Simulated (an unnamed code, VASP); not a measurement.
**Si: VASP beside the unnamed code**

```
Si
1.0
     2.62054    0.00000    0.00000
    -1.31027    2.60988    0.00000
     0.00000    0.00000    2.46635
Si
1
Cartesian
  0.0000 0.0000 0.0000
```

Change from the starting cell: strain +0.1500 x Voigt [0, 1, 0, 0, 0, 0], atoms carried along.

Alike in both runs: task single point; functional r2SCAN; k mesh 24 × 24 × 20; occupations gaussian, width 0.15 eV; no spin polarisation.

|  | VASP | unnamed code |
| --- | --- | --- |
| version | VASP 6.6.1 | unnamed code |
| potentials or method | VASP PAW PBE potentials, release 64 (Si) | scalar-relativistic, plane waves, PAW |
| plane-wave cutoff (eV) | 520 | 500 |
| valence electrons in the cell | 4 | 4 |

The unnamed code gave:

| Item | Value |
| --- | --- |
| gap on the k mesh at the Fermi level (eV) | none |
| pressure (GPa) | -8.0 |
| traceless stress, the component that is largest in VASP (GPa) | 5.13 |

What did VASP give for the same quantities?

gap on the k mesh at the Fermi level (eV): none; pressure (GPa): -8.0; traceless stress, the component that is largest in VASP (GPa): 5.05.

VASP's potentials were made for PBE, not for r2SCAN. A gap of «none» marks a metal or a gap that the smearing closes.

Time and hardware:

|  | VASP | unnamed code |
| --- | --- | --- |
| wall time | not given | 27 s |
| run on | 1 core | 1 thread |
| processor | Intel Xeon 6975P-C (Granite Rapids) | Intel Xeon at 2.7 GHz |
| launch command | `mpirun -np 1 vasp_std > vasp.out` | `dft run input.yaml --threads 1 --pin off --max-ram 2560MiB --backend cpu --events-out ev --progress --plain --runs-dir out` |

Each run was timed once on a host shared with other jobs, which can slow it. A run may also have computed things that aren't shown. The unnamed code was a development build.
